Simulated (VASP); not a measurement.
# HO (P4_12_12) in VASP: electric field gradients with r2SCAN

Aim: the electric field gradients of HO with r2SCAN.

Program: VASP 6.6.1. These are calculated values, not measurements. Logs are shortened: lines on timing, memory, paths and dates and some standing lists are left out, and cuts for length are marked.

**1. The cell of the first run**

It takes space group P4_12_12 (No. 92, tetragonal). The conventional cell has a = 4.060 Å, b = 4.060 Å, c = 8.000 Å, α = 90.00°, β = 90.00°, γ = 90.00°. Within 1.4 Å of H (site symmetry 1) lie 1 O at 1.01 Å. Within 1.4 Å of O (site symmetry 1) lie 1 H at 1.01 Å.

**2. Electric field gradients, r2SCAN**

Contents of POSCAR:

```
HO
1.0
    4.0600000000      0.0000000000      0.0000000000
    0.0000000000      4.0600000000      0.0000000000
    0.0000000000      0.0000000000      8.0000000000
H O
8 8
Direct
    0.9314546095      0.3090289059      0.1313115947
    0.1909710941      0.4314546095      0.3813115947
    0.0685453905      0.6909710941      0.6313115947
    0.8090289059      0.5685453905      0.8813115947
    0.4314546095      0.1909710941      0.6186884053
    0.6909710941      0.0685453905      0.3686884053
    0.5685453905      0.8090289059      0.1186884053
    0.3090289059      0.9314546095      0.8686884053
    0.0530218104      0.1890947376      0.2223702541
    0.3109052624      0.5530218104      0.4723702541
    0.9469781896      0.8109052624      0.7223702541
    0.6890947376      0.4469781896      0.9723702541
    0.5530218104      0.3109052624      0.5276297459
    0.8109052624      0.9469781896      0.2776297459
    0.4469781896      0.6890947376      0.0276297459
    0.1890947376      0.0530218104      0.7776297459
```

Contents of INCAR.step1:

```
  ALGO = Normal
  EDIFF = 1E-4
  ENCUT = 520
  GGA = PE
  ISMEAR = -1
  LASPH = T
  LCHARG = F
  LREAL = Auto
  LWAVE = T
  NBANDS = 42
  NELM = 100
  PREC = Accurate
  SIGMA = 0.05
```

Contents of INCAR.step2:

```
  ALGO = Normal
  EDIFF = 1E-8
  ENCUT = 520
  ISIF = 2
  ISMEAR = -1
  ISTART = 1
  LASPH = T
  LCHARG = F
  LEFG = T
  LMIXTAU = T
  LREAL = Auto
  LWAVE = F
  METAGGA = R2SCAN
  NBANDS = 42
  NELM = 100
  PREC = Accurate
  SIGMA = 0.05
```

Contents of KPOINTS:

```
k-points
0
Gamma
  8 8 4
```

Potentials or basis: VASP PAW PBE potentials, release 64 (H, O).

Started as:

```bash
$ cat potpaw_PBE.64/H/POTCAR potpaw_PBE.64/O/POTCAR > POTCAR
$ cp INCAR.step1 INCAR
$ mpirun -np 1 vasp_std > vasp.out
$ cp INCAR.step2 INCAR
$ mpirun -np 1 vasp_std > vasp.out
```

OUTCAR:

```text
EDIFF = 1E-8
   ENCUT = 520
   ISIF = 2
   ISMEAR = -1
   ISTART = 1
   LASPH = T
   LREAL = Auto
   METAGGA = R2SCAN
   NELM = 100
   PREC = Accurate

 ion  position               nearest neighbor table
   1  0.931  0.309  0.131-   9 1.01
   2  0.191  0.431  0.381-  10 1.01
   3  0.069  0.691  0.631-  11 1.01
   4  0.809  0.569  0.881-  12 1.01
   5  0.431  0.191  0.619-  13 1.01
   6  0.691  0.069  0.369-  14 1.01
   7  0.569  0.809  0.119-  15 1.01
   8  0.309  0.931  0.869-  16 1.01
   9  0.053  0.189  0.222-   1 1.01  14 1.46
  10  0.311  0.553  0.472-   2 1.01  13 1.46
  11  0.947  0.811  0.722-   3 1.01  16 1.46
  12  0.689  0.447  0.972-   4 1.01  15 1.46
  13  0.553  0.311  0.528-   5 1.01  10 1.46
  14  0.811  0.947  0.278-   6 1.01   9 1.46
  15  0.447  0.689  0.028-   7 1.01  12 1.46
  16  0.189  0.053  0.778-   8 1.01  11 1.46

  LATTYP: Found a simple tetragonal cell.
 ALAT       =     4.0600000000
 C/A-ratio  =     1.9704433498

  Lattice vectors:

 A1 = (   4.0600000000,   0.0000000000,   0.0000000000)
 A2 = (   0.0000000000,   4.0600000000,   0.0000000000)
 A3 = (   0.0000000000,   0.0000000000,   8.0000000000)

Analysis of symmetry for initial positions (statically):
=====================================================================
 Subroutine PRICEL returns:
 Original cell was already a primitive cell.

 Routine SETGRP: Setting up the symmetry group for a
 simple tetragonal supercell.

 Subroutine GETGRP returns: Found  8 space group operations
 (whereof  2 operations were pure point group operations)
 out of a pool of 16 trial point group operations.

The static configuration has the point symmetry C_2 .
 The point group associated with its full space group is D_4 .

Analysis of symmetry for dynamics (positions and initial velocities):
=====================================================================
 Subroutine PRICEL returns:
 Original cell was already a primitive cell.

 Routine SETGRP: Setting up the symmetry group for a
 simple tetragonal supercell.

 Subroutine GETGRP returns: Found  8 space group operations
[... 1217 lines left out ...]

 [... further k-points ...]

 [bands above 40 left out]

------------------------ aborting loop because EDIFF is reached ----------------------------------------

  FORCE on cell =-STRESS in cart. coord.  units (eV):
  Direction    XX          YY          ZZ          XY          YZ          ZX
  --------------------------------------------------------------------------------------
  -------------------------------------------------------------------------------------
  Total       -1.7857917     -1.7857917     -3.2619429      0.0000000      0.0000000      0.0000000
  in kB      -21.6969815    -21.6969815    -39.6318985      0.0000000      0.0000000      0.0000000
  external PRESSURE =     -27.6752872 kB  Pullay stress =       0.0000000 kB

 VOLUME and BASIS-vectors are now :
 -----------------------------------------------------------------------------
  energy-cutoff  :      520.00
  volume of cell :      131.87
      direct lattice vectors                 reciprocal lattice vectors
     4.060000000  0.000000000  0.000000000     0.246305419  0.000000000  0.000000000
     0.000000000  4.060000000  0.000000000     0.000000000  0.246305419  0.000000000
     0.000000000  0.000000000  8.000000000     0.000000000  0.000000000  0.125000000

 POSITION                                       TOTAL-FORCE (eV/Angst)
 -----------------------------------------------------------------------------------
      3.78171      1.25466      1.05049         0.171695     -0.148171      0.189987
      0.77534      1.75171      3.05049         0.148171      0.171695      0.189987
      0.27829      2.80534      5.05049        -0.171695      0.148171      0.189987
      3.28466      2.30829      7.05049        -0.148171     -0.171695      0.189987
      1.75171      0.77534      4.94951         0.171695      0.148171     -0.189987
      2.80534      0.27829      2.94951         0.148171     -0.171695     -0.189987
[... 8 lines left out ...]
      1.81473      2.79772      0.22104         0.151640      0.163612      0.190286
      0.76772      0.21527      6.22104         0.163612     -0.151640      0.190286
 -----------------------------------------------------------------------------------
    total drift:                               -0.000000      0.000000      0.000000

  FREE ENERGIE OF THE ION-ELECTRON SYSTEM (eV)
  ---------------------------------------------------
  free  energy   TOTEN  =       -83.6850532597 eV

  energy  without entropy=      -83.6850532597  energy(sigma->0) =      -83.68505326

 Electric field gradients (V/A^2)
---------------------------------------------------------------------
 ion       V_xx      V_yy      V_zz      V_xy      V_xz      V_yz
---------------------------------------------------------------------
   1      -2.469    -3.730     6.198    -7.161    14.066   -15.927
   2      -3.730    -2.469     6.198     7.161    15.927    14.066
   3      -2.469    -3.730     6.198    -7.161   -14.066    15.927
   4      -3.730    -2.469     6.198     7.161   -15.927   -14.066
   5      -2.469    -3.730     6.198     7.161   -14.066   -15.927
   6      -3.730    -2.469     6.198    -7.161   -15.927    14.066
[... 8 lines left out ...]
  15      41.596    33.672   -75.268  -191.233   -25.871   173.298
  16      33.672    41.596   -75.268   191.233   173.298    25.871
---------------------------------------------------------------------

 Electric field gradients after diagonalization (V/A^2)
 (convention: |V_zz| > |V_xx| > |V_yy|)
----------------------------------------------------------------------
 ion       V_xx      V_yy      V_zz     asymmetry (V_yy - V_xx)/ V_zz
----------------------------------------------------------------------
   1     -16.407    -9.965    26.373       0.244
   2     -16.407    -9.965    26.373       0.244
   3     -16.407    -9.965    26.373       0.244
   4     -16.407    -9.965    26.373       0.244
   5     -16.407    -9.965    26.373       0.244
   6     -16.407    -9.965    26.373       0.244
[... 8 lines left out ...]
  15    -242.470   -44.422   286.892       0.690
  16    -242.470   -44.422   286.892       0.690
----------------------------------------------------------------------

           NMR quadrupolar parameters

 Cq : quadrupolar parameter    Cq=e*Q*V_zz/h
 eta: asymmetry parameters     (V_yy - V_xx)/ V_zz
 Q  : nuclear electric quadrupole moment in mb (millibarn)
----------------------------------------------------------------------
 ion       Cq(MHz)       eta       Q (mb)
----------------------------------------------------------------------
   1       0.064       0.244       1.000
   2       0.064       0.244       1.000
   3       0.064       0.244       1.000
   4       0.064       0.244       1.000
   5       0.064       0.244       1.000
   6       0.064       0.244       1.000
[... 8 lines left out ...]
  15       0.694       0.690       1.000
  16       0.694       0.690       1.000
----------------------------------------------------------------------
```

Wall time 14 min (1 thread of Intel Xeon Platinum 8259CL at 2.50GHz (Skylake/Cascade Lake), shared host); peak memory 0.32 GiB.

What came out:

- Free energy: -83.6851 eV
- Pressure: -2.8 GPa
- Largest force: 0.296 eV/Å
- Band gap on the k mesh: 5.26 eV
- Largest electric field gradient by atom: H +26.4; O +286.9 V/Å²

Forces in eV/Å, atoms in the order of the input:
```
H    0.172 -0.148  0.190
H    0.148  0.172  0.190
H   -0.172  0.148  0.190
H   -0.148 -0.172  0.190
H    0.172  0.148 -0.190
H    0.148 -0.172 -0.190
H   -0.172 -0.148 -0.190
H   -0.148  0.172 -0.190
O   -0.152  0.164 -0.190
O   -0.164 -0.152 -0.190
O    0.152 -0.164 -0.190
O    0.164  0.152 -0.190
O   -0.152 -0.164  0.190
O   -0.164  0.152  0.190
O    0.152  0.164  0.190
O    0.164 -0.152  0.190
```

Stress tensor (GPa, compression positive):
```
-2.17  0.00  0.00
 0.00 -2.17  0.00
 0.00  0.00 -3.96
```

Electric field gradients, principal values (V/Å²):
| atom | least | middle | greatest (by size) |
| --- | --- | --- | --- |
| 1 H | -9.965 | -16.407 | 26.373 |
| 2 H | -9.965 | -16.407 | 26.373 |
| 3 H | -9.965 | -16.407 | 26.373 |
| 4 H | -9.965 | -16.407 | 26.373 |
| 5 H | -9.965 | -16.407 | 26.373 |
| 6 H | -9.965 | -16.407 | 26.373 |
| 7 H | -9.965 | -16.407 | 26.373 |
| 8 H | -9.965 | -16.407 | 26.373 |
| 9 O | -44.422 | -242.470 | 286.892 |
| 10 O | -44.422 | -242.470 | 286.892 |
| 11 O | -44.422 | -242.470 | 286.892 |
| 12 O | -44.422 | -242.470 | 286.892 |
| 13 O | -44.422 | -242.470 | 286.892 |
| 14 O | -44.422 | -242.470 | 286.892 |
| 15 O | -44.422 | -242.470 | 286.892 |
| 16 O | -44.422 | -242.470 | 286.892 |

Caveat: without QUAD_EFG the Cq values of the log hold for a quadrupole moment of 1 mb, not for the nuclei; the PAW data sets were made with another functional, which shifts forces and pressure a little.
